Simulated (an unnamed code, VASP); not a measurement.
**Sr in VASP and in the unnamed code**

```
Sr
1.0
     0.00000    4.72425    4.72425
     4.72425    0.00000    4.72425
     4.72425    4.72425    0.00000
Sr
2
Cartesian
  1.1811 1.1811 1.1811
  8.2674 8.2674 8.2674
```

Alike in both runs: task single point; functional LDA; k mesh 7 × 7 × 7; occupations fermi-dirac, width 0.1 eV; no spin polarisation.

```csv
,VASP,unnamed code
version,VASP 6.6.1,unnamed code
potentials or method,"VASP PAW LDA potentials, release 64 (Sr_sv)","plane waves (420 eV) with PAW, scalar-relativistic"
plane-wave cutoff (eV),520,420
valence electrons in the cell,20,20
```

```csv
,VASP,unnamed code,unnamed code less VASP
pressure (GPa),-0.2,-0.2,+0.01
```

The unnamed code warns that its potentials were made for another functional, while VASP's fit it. LDA's correlation is that of Perdew and Zunger in VASP and of Perdew and Wang (1992) in the unnamed code.

How long it took:

|  | VASP | unnamed code |
| --- | --- | --- |
| wall time | not given | 2.6 s |
| run on | 1 core | 2 threads |
| processor | AMD EPYC 9R14 (Zen 4) | Intel Xeon Platinum 8259CL (Skylake/Cascade Lake) |
| launch command | `mpirun -np 1 vasp_std > vasp.out` | `dft run input.yaml --threads 2 --pin off --max-ram 5120MiB --backend cpu --events-out ev --progress --plain --runs-dir out` |

Each time is that of a single run on a host shared with other jobs, which can slow it. A time includes anything else that the run computed. The unnamed code was a development build.
